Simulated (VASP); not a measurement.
Here is a VASP 6.6.1 calculation.

File INCAR:

```
SYSTEM = FeIBr
ALGO     = Normal         ! electronic algorithm
DIPOL    = 0.5 0.5 0.300
EDIFF    = 1E-6           ! SCF threshold, eV
ENCUT    = 520            ! plane-wave cutoff, eV
GGA      = CA             ! functional
IDIPOL   = 3            
ISIF     = 2              ! what is computed and relaxed
ISMEAR   = 0              ! smearing method
LASPH    = .TRUE.         ! aspherical terms in the spheres
LCHARG   = .FALSE.        ! write CHGCAR
LDIPOL   = .TRUE.       
LREAL    = .FALSE.        ! projectors in reciprocal space
LWAVE    = .FALSE.        ! write WAVECAR
NBANDS   = 18             ! bands
NELM     = 60             ! most SCF steps
PREC     = Accurate       ! precision mode
SIGMA    = 0.01           ! smearing width, eV
```

File KPOINTS:

```
k-points
0
G
  12 12 1
  0 0 0
```

File POSCAR:

```
FeIBr
1.0
    3.7341909416      0.0000000000      0.0000000000
   -1.8670954708      3.2339042180      0.0000000000
    0.0000000000      0.0000000000     30.0400842064
Fe Br I
1 1 1
Direct
    0.0000000000      0.0000000000      0.3006199479
    0.3333333333      0.6666666667      0.3450613275
    0.6666666667      0.3333333333      0.2531178029
```

Potentials or basis: VASP PAW LDA potentials, release 64 (Fe, Br, I).

Run with:

```bash
$ cat potpaw_LDA.64/Fe/POTCAR potpaw_LDA.64/Br/POTCAR potpaw_LDA.64/I/POTCAR > POTCAR
$ mpirun -np 1 vasp_std > vasp.out
```

(1) Predict the largest force.

(2) Estimate the band gap on the k mesh.

## Answers

(1) 1.268 eV/Å.

(2) 0.47 eV (least direct gap 0.51 eV).

Caveat: spin-orbit coupling is left out, which moves the levels of the heavy elements; the run has no spin polarisation.

A run of the LDA single point behind this (3 atoms in its input) took 2.2 min of wall time on one MPI rank of Intel Xeon 6975P-C (Granite Rapids). The host was shared with other jobs, which can slow a run.
